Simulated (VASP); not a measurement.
**ZnSe: single point with r2SCAN**

Crystal: ZnSe.

```
CELL_PARAMETERS angstrom
2.84709 2.84709 0.00000
-2.84709 2.84709 0.00000
0.00000 2.84709 2.81580
ATOMIC_POSITIONS crystal
Zn 0.00000 0.00000 0.00000
Se 0.75000 0.25000 0.50000
```

This cell differs from its parent crystal: in-plane strain +0.005, then relaxed in part.

```json
{"Program": "VASP 6.6.1", "Task": "single point", "Functional": "r2SCAN", "Potentials or basis": "VASP PAW PBE potentials, release 64 (Zn, Se)", "Cutoff": "520 eV", "k mesh": "8 × 8 × 8", "Occupations": "gaussian, width 0.01 eV", "Spin": "no spin polarisation", "Dipole correction": "no", "Further INCAR settings": "ALGO = Normal; EDIFF = 1e-06; NBANDS = 16"}
```

```yaml
Pressure: -0.2 GPa
Band_gap_on_the_k_mesh: 1.83 eV
```

Stress tensor (GPa, compression positive):
```
-0.32  0.00  0.00
 0.00 -0.32  0.00
 0.00  0.00  0.12
```

Levels at points of the mesh, in eV from the valence-band top:
```tsv
k point	band 5	band 6	band 7	band 8	band 9	band 10	band 11	band 12	band 13	band 14
(0.00, 0.00, 0.00)	-6.31	-6.31	-0.04	-0.04	0.00	1.83	6.29	6.29	6.29	10.55
(0.50, 0.00, 0.00)	-6.29	-6.15	-5.31	-0.94	-0.87	3.02	6.79	6.89	9.04	11.66
(0.50, 0.50, 0.00)	-6.26	-6.13	-4.83	-2.24	-2.22	3.33	3.88	11.42	11.96	12.08
(0.00, 0.00, 0.50)	-6.26	-6.12	-4.76	-2.29	-2.29	3.28	3.77	11.53	12.01	12.01
```

Wall time 3.4 min on 1 thread of Intel(R) Xeon(R) Platinum 8259CL CPU @ 2.50GHz (Skylake/Cascade Lake), with other jobs on the host, peak memory 0.19 GiB.

Caveat: the cell differs from its parent crystal (in-plane strain +0.005, then relaxed in part); the PAW data sets were made with another functional, which shifts forces and pressure a little.
